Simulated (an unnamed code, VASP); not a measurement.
## Si4O7: VASP beside the unnamed code

```
Si O
1.0
     0.00000    4.15486   -2.66143
     0.00000   -4.15486   -2.66143
    -4.15486    0.00000    2.66143
Si O
4 7
Direct
  0.25000 0.75000 0.50000
  0.75000 0.25000 0.50000
  0.00000 0.00000 0.00000
  0.50000 0.50000 0.00000
  0.00000 0.30556 0.30556
  0.55556 0.75000 0.80556
  0.05556 0.25000 0.80556
  0.00000 0.69444 0.69444
  0.43618 0.24304 0.67922
  0.94444 0.75000 0.19444
  0.44444 0.25000 0.19444
```

Change from the starting cell: O vacancy; atom 9 moved -0.125 of the way to it and -0.375 Å across, host rigid.

Alike in both runs: task single point; functional LDA; k mesh 6 × 6 × 6; occupations gaussian, width 0.05 eV; no spin polarisation.

|  | VASP | unnamed code |
| --- | --- | --- |
| version | VASP 6.6.1 | unnamed code |
| potentials or method | VASP PAW LDA potentials, release 64 (Si, O), cutoff 520 eV | scalar-relativistic, plane waves, PAW |
| valence electrons in the cell | 58 | 58 |

The unnamed code gave:

- gap on the k mesh at the Fermi level (eV): 2.12
- least direct gap on the mesh (eV): 2.51
- pressure (GPa): 2.9
- traceless stress, the component that is largest in VASP (GPa): 6.07
- rms of the force components (eV/Å): 1.856

**Question.** Which values does VASP return?

**Answer.** gap on the k mesh at the Fermi level (eV): 2.11; least direct gap on the mesh (eV): 2.51; pressure (GPa): 3.8; traceless stress, the component that is largest in VASP (GPa): 5.99; rms of the force components (eV/Å): 1.886.

LDA's correlation is that of Perdew and Zunger in VASP and of Perdew and Wang (1992) in the unnamed code. Atom by atom the forces differ by 0.042 eV/Å (rms over components).

Cost of the runs:

- unnamed code: 10 s of wall time on 4 threads of an Arm Neoverse V1, started by `dft run input.yaml --threads 4 --pin off --max-ram 8192MiB --backend cpu --events-out ev --progress --plain --runs-dir out`.

Each run was timed once on a shared host, so it is rough. A run may also have computed things that aren't shown. The unnamed code was a development build. These times show the scale of the cost.
